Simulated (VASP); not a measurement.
# Pt in VASP: a series of runs

Runs on Pt. Level: PBE. Tasks: single point.

Program: VASP 6.6.1. These are calculated values, not measurements. Logs are shortened: lines on timing, memory, paths and dates and some standing lists are left out, and cuts for length are marked.

## (1) The cell of the first run

The cell holds a slab with vacuum, 5 atoms: a = 2.809 Å, b = 3.972 Å, c = 21.617 Å, α = 90.00°, β = 90.00°, γ = 90.00°.

## (2) Single point, PBE

File INCAR:

```
PREC = Accurate
ENCUT = 520
EDIFF = 1E-7
ISMEAR = -1
SIGMA = 0.1
LREAL = False
LASPH = True
NELM = 100
ALGO = Normal
ISIF = 2
LWAVE = False
LCHARG = False
LDIPOL = True
IDIPOL = 3
DIPOL = 0.5 0.5 0.500
GGA = PE
NBANDS = 33
```

File KPOINTS:

```
regular mesh
0
Gamma
  14 10 1
```

File POSCAR:

```
Pt
1.0
    2.8085470207      0.0000000000      0.0000000000
    0.0000000000      3.9718852873      0.0000000000
    0.0000000000      0.0000000000     21.6171000000
Pt
5
Direct
    0.0000000000      0.0000000000      0.3700775304
    0.5000000000      0.5000000000      0.4350387650
    0.0000000000      0.0000000000      0.5000000000
    0.5000000000      0.5000000000      0.5649612350
    0.0000000000      0.0000000000      0.6299224696
```

Potentials or basis: VASP PAW PBE potentials, release 64 (Pt).

Command:

```console
$ cat potpaw_PBE.64/Pt/POTCAR > POTCAR
$ mpirun -np 1 vasp_std > vasp.out
```

OUTCAR:

```text
PREC = Accurate
   ENCUT = 520
   EDIFF = 1E-7
   ISMEAR = -1
   LREAL = False
   LASPH = True
   NELM = 100
   ISIF = 2
   GGA = PE

 ion  position               nearest neighbor table
   1  0.000  0.000  0.370-   3 2.81   2 2.81   2 2.81   2 2.81   2 2.81
   2  0.500  0.500  0.435-   1 2.81   1 2.81   1 2.81   1 2.81   3 2.81   3 2.81   3 2.81   3 2.81
                             4 2.81
   3  0.000  0.000  0.500-   1 2.81   5 2.81   4 2.81   2 2.81   2 2.81   4 2.81   2 2.81   4 2.81
                             2 2.81   4 2.81
   4  0.500  0.500  0.565-   5 2.81   5 2.81   5 2.81   5 2.81   3 2.81   3 2.81   3 2.81   3 2.81
                             2 2.81
   5  0.000  0.000  0.630-   3 2.81   4 2.81   4 2.81   4 2.81   4 2.81

  LATTYP: Found a simple orthorhombic cell.
 ALAT       =     2.8085470207
 B/A-ratio  =     1.4142135624
 C/A-ratio  =     7.6968980190

  Lattice vectors:

 A1 = (   2.8085470207,   0.0000000000,   0.0000000000)
 A2 = (   0.0000000000,   3.9718852873,   0.0000000000)
 A3 = (   0.0000000000,   0.0000000000,  21.6171000000)

Analysis of symmetry for initial positions (statically):
=====================================================================
 Subroutine PRICEL returns:
 Original cell was already a primitive cell.

 Routine SETGRP: Setting up the symmetry group for a
 simple orthorhombic supercell.

 Subroutine GETGRP returns: Found  8 space group operations
 (whereof  8 operations were pure point group operations)
 out of a pool of  8 trial point group operations.

The static configuration has the point symmetry D_2h.

Analysis of symmetry for dynamics (positions and initial velocities):
=====================================================================
 Subroutine PRICEL returns:
 Original cell was already a primitive cell.

 Routine SETGRP: Setting up the symmetry group for a
 simple orthorhombic supercell.

 Subroutine GETGRP returns: Found  8 space group operations
 (whereof  8 operations were pure point group operations)
 out of a pool of  8 trial point group operations.

The dynamic configuration has the point symmetry D_2h.

 Subroutine INISYM returns: Found  8 space group operations
 (whereof  8 operations are pure point group operations),
 and found     1 'primitive' translations

----------------------------------------------------------------------------------------

                                     Primitive cell

  volume of cell :     241.1436
[... 103 lines left out ...]
   POTIM  = 0.5000    time-step for ionic-motion
   TEBEG  =    0.0;   TEEND  =   0.0 temperature during run
   PSTRESS=    0.0 pullay stress
   NELECT =      50.0000    total number of electrons
   NUPDOWN=      -1.0000    fix difference up-down
   EMIN   =  10.00;   EMAX   =-10.00  energy-range for DOS
   EFERMI =   0.00;   METHOD = LEGACY
   ISMEAR =    -1;   SIGMA  =   0.10  broadening in eV -4-tet -1-fermi 0-gaus
   EFERMI_NEDOS =   21; number of points for ismear=-14 and -15
   IALGO  =     38    algorithm
   IMIX   =      4    mixing-type and parameters
     AMIX     =   0.40;   BMIX     =  1.00
     AMIX_MAG =   1.60;   BMIX_MAG =  1.00
  volume/ion in A,a.u.               =      48.23       325.46
  Fermi-wavevector in a.u.,A,eV,Ry     =   0.968961  1.831070 12.774307  0.938885
  Thomas-Fermi vector in A             =   2.098974
   LORBIT       =      0    0 simple, 1 ext, 2 COOP (PROOUT), +10 PAW based schemes
   GGA     = PE    functional components
   LHFCALC =     F    Hartree Fock is set to
   AEXX    =    0.0000 exact exchange contribution
   IVDW    =     0    specifies the selected vdW correction
   LEPSILON=     F    determine dielectric tensor
   LRPA    =     F    only Hartree local field effects (RPA)
 non-spin polarized calculation
  energy-cutoff  :      520.00
  volume of cell :      241.14
 maximum number of plane-waves:      6538
 NGX is ok and might be reduce to    24

 dipolmoment           0.000000      0.000000     -0.000000 electrons x Angstroem

 number of electron      50.0000007 magnetization

 dipolmoment           0.000000      0.000000      0.000000 electrons x Angstroem

 Free energy of the ion-electron system (eV)
  ---------------------------------------------------
  ext. energy  EPLUGINS =         0.00000000
  ---------------------------------------------------
  free energy    TOTEN  =       -27.85457233 eV

  energy without entropy =      -27.52221838  energy(sigma->0) =      -27.68839536

 E-fermi :  -0.1963     XC(G=0):  -5.2367

 val. band max:       -0.1998494155   @ k =   0.3571   0.4000   0.0000
 cond. band min:      -0.1942583379   @ k =   0.4286   0.5000   0.0000
 fundamental gap:      0.0055910777
 Fermi energy:        -0.1962808213

 k-point     1 :       0.0000    0.0000    0.0000
  band No.  band energies     occupation
      1      -9.0580      2.00000
      2      -7.0047      2.00000
      3      -6.3054      2.00000
      4      -5.7913      2.00000
      5      -5.3396      2.00000
      6      -4.9878      2.00000
[... 853 lines left out ...]
     32       5.7177      0.00000
     33       7.6951      0.00000

 [... further k-points ...]

------------------------ aborting loop because EDIFF is reached ----------------------------------------

 vacuum level on the upper side and lower side of the slab       (xc-potential included)        -0.093        -0.093

  FORCE on cell =-STRESS in cart. coord.  units (eV):
  Direction    XX          YY          ZZ          XY          YZ          ZX
  --------------------------------------------------------------------------------------
  -------------------------------------------------------------------------------------
  Total       -7.2387369     -5.0215089     -2.7044728      0.0000000      0.0000000      0.0000000
  in kB      -48.0947358    -33.3632993    -17.9687296      0.0000000      0.0000000      0.0000000
  external PRESSURE =     -33.1422549 kB  Pullay stress =       0.0000000 kB

 VOLUME and BASIS-vectors are now :
 -----------------------------------------------------------------------------
  energy-cutoff  :      520.00
  volume of cell :      241.14
      direct lattice vectors                 reciprocal lattice vectors
     2.808547021  0.000000000  0.000000000     0.356055994  0.000000000  0.000000000
     0.000000000  3.971885287  0.000000000     0.000000000  0.251769608  0.000000000
     0.000000000  0.000000000 21.617100000     0.000000000  0.000000000  0.046259674

 POSITION                                       TOTAL-FORCE (eV/Angst)
 -----------------------------------------------------------------------------------
      0.00000      0.00000      8.00000         0.000000      0.000000      0.961460
      1.40427      1.98594      9.40428         0.000000      0.000000     -0.983897
      0.00000      0.00000     10.80855         0.000000      0.000000      0.000000
      1.40427      1.98594     12.21282         0.000000      0.000000      0.983897
      0.00000      0.00000     13.61710         0.000000      0.000000     -0.961460
 -----------------------------------------------------------------------------------
    total drift:                                0.000000      0.000000      0.000000

  FREE ENERGIE OF THE ION-ELECTRON SYSTEM (eV)
  ---------------------------------------------------
  free  energy   TOTEN  =       -27.8545723284 eV

  energy  without entropy=      -27.5222183829  energy(sigma->0) =      -27.68839536

 vacuum level on the upper side and lower side of the slab         5.018         5.018
```

stdout:

```text
POSCAR found type information on POSCAR Pt
 POSCAR found :  1 types and       5 ions
 scaLAPACK will be used
 LDA part: xc-table for (Slater+PW92), standard interpolation
 POSCAR, INCAR and KPOINTS ok, starting setup
 FFT: planning ... GRIDC
 FFT: planning ... GRID_SOFT
 FFT: planning ... GRID
 WAVECAR not read
 entering main loop
```

Run time: 15 min. Hardware: 1 thread of AMD EPYC (Zen 3), shared host; peak memory 0.47 GiB.

Results:

```
Free energy            : -27.8546 eV
Largest force          : 0.984 eV/Å
Band gap on the k mesh : zero (bands 25 and 26 overlap by 0.63 eV)
```

Forces on the atoms (eV/Å):
```
Pt   0.000  0.000  0.961
Pt   0.000  0.000 -0.984
Pt   0.000  0.000  0.000
Pt   0.000  0.000  0.984
Pt   0.000  0.000 -0.961
```

Caveat: spin-orbit coupling is left out, which moves the levels of the heavy elements.

## (3) Single point, PBE

File INCAR:

```
PREC     = Accurate       # precision mode
ENCUT    = 520            # plane-wave cutoff, eV
EDIFF    = 1E-6           # SCF threshold, eV
ISMEAR   = -1             # smearing method
SIGMA    = 0.1            # smearing width, eV
LREAL    = F              # projectors in reciprocal space
LASPH    = T              # aspherical terms in the spheres
NELM     = 60             # most SCF steps
ALGO     = Normal         # electronic algorithm
ISIF     = 2              # what is computed and relaxed
LWAVE    = F              # write WAVECAR
LCHARG   = F              # write CHGCAR
LDIPOL   = T            
IDIPOL   = 3            
DIPOL    = 0.5 0.5 0.500
GGA      = PE             # functional
NBANDS   = 33             # bands
```

File KPOINTS:

```
Automatic mesh
0
Gamma
  14 10 1
```

File POSCAR:

```
Pt
1.0
    2.8085470207      0.0000000000      0.0000000000
    0.0000000000      3.9718852873      0.0000000000
    0.0000000000      0.0000000000     21.6171000000
Pt
5
Direct
    0.0000000000      0.0000000000      0.3765355038
    0.5000000000      0.5000000000      0.4306601880
    0.0000000000      0.0000000000      0.4999999997
    0.5000000000      0.5000000000      0.5693398123
    0.0000000000      0.0000000000      0.6234644962
```

Potentials or basis: VASP PAW PBE potentials, release 64 (Pt).

Command:

```console
$ cat potpaw_PBE.64/Pt/POTCAR > POTCAR
$ mpirun -np 1 vasp_std > vasp.out
```

It took 13 min on 1 thread of AMD EPYC (Zen 3), shared host; peak memory 0.47 GiB.

Results (log left out):

- Free energy: -28.0878 eV
- Largest force: 0.032 eV/Å
- Band gap on the k mesh: zero (bands 25 and 26 overlap by 0.79 eV)

Forces in eV/Å, atoms in the order of the input:
```
Pt   0.000  0.000  0.032
Pt   0.000  0.000 -0.008
Pt   0.000  0.000  0.000
Pt   0.000  0.000  0.008
Pt   0.000  0.000 -0.032
```

Levels at points of the mesh, in eV from the Fermi level:
```tsv
k point	band 23	band 24	band 25	band 26	band 27	band 28
(0.00, 0.00, 0.00)	-1.06	-0.60	-0.23	0.01	0.15	0.51
(0.50, 0.00, 0.00)	0.10	0.27	0.50	1.88	2.06	2.30
(0.00, 0.50, 0.00)	-0.45	-0.18	-0.16	-0.12	-0.08	-0.06
(0.50, 0.50, 0.00)	0.06	0.09	0.30	1.14	1.50	4.21
```

Caveat: spin-orbit coupling is left out, which moves the levels of the heavy elements.
